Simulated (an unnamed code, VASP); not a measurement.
## HfN: VASP beside the unnamed code

```
CELL_PARAMETERS angstrom
3.15943 0.00000 0.00000
0.00000 3.15943 0.00000
0.00000 0.00000 20.46810
ATOMIC_POSITIONS crystal
Hf 0.25000 0.25000 0.39680
Hf 0.75000 0.75000 0.50000
Hf 0.25000 0.25000 0.60320
N 0.75000 0.75000 0.38705
N 0.25000 0.25000 0.50000
N 0.75000 0.75000 0.61295
```

Alike in both runs: task single point; functional LDA; k mesh 13 × 13 × 1; occupations fermi-dirac, width 0.08 eV; no spin polarisation.

|  | VASP | unnamed code |
| --- | --- | --- |
| version | VASP 6.6.1 | unnamed code |
| potentials or method | VASP PAW LDA potentials, release 64 (Hf_pv, N) | PAW with the unnamed code's default frozen-core files, scalar-relativistic |
| plane-wave cutoff (eV) | 520 | 420 |
| valence electrons in the cell | 45 | 93 |

```tsv
	VASP	unnamed code	unnamed code less VASP
rms of the force components (eV/Å)	0.018	0.001	-0.0161
```

LDA's correlation is that of Perdew and Zunger in VASP and of Perdew and Wang (1992) in the unnamed code. VASP's potentials hold 45 valence electrons a cell and the unnamed code's 93, so a difference there can come from the potentials and not from the codes. The unnamed code's warnings: xc potential rough in thin density.

Neither program's run includes spin-orbit coupling.

How long it took:

- unnamed code: 67 s of wall time on 2 threads of an Arm Neoverse V2, started by `dft run input.yaml --threads 2 --pin off --max-ram 4096MiB --backend cpu --events-out ev --progress --plain --runs-dir out`.

Each time is that of a single run on a shared host, so it is rough. A time includes anything else that the run computed. The unnamed code was a development build.
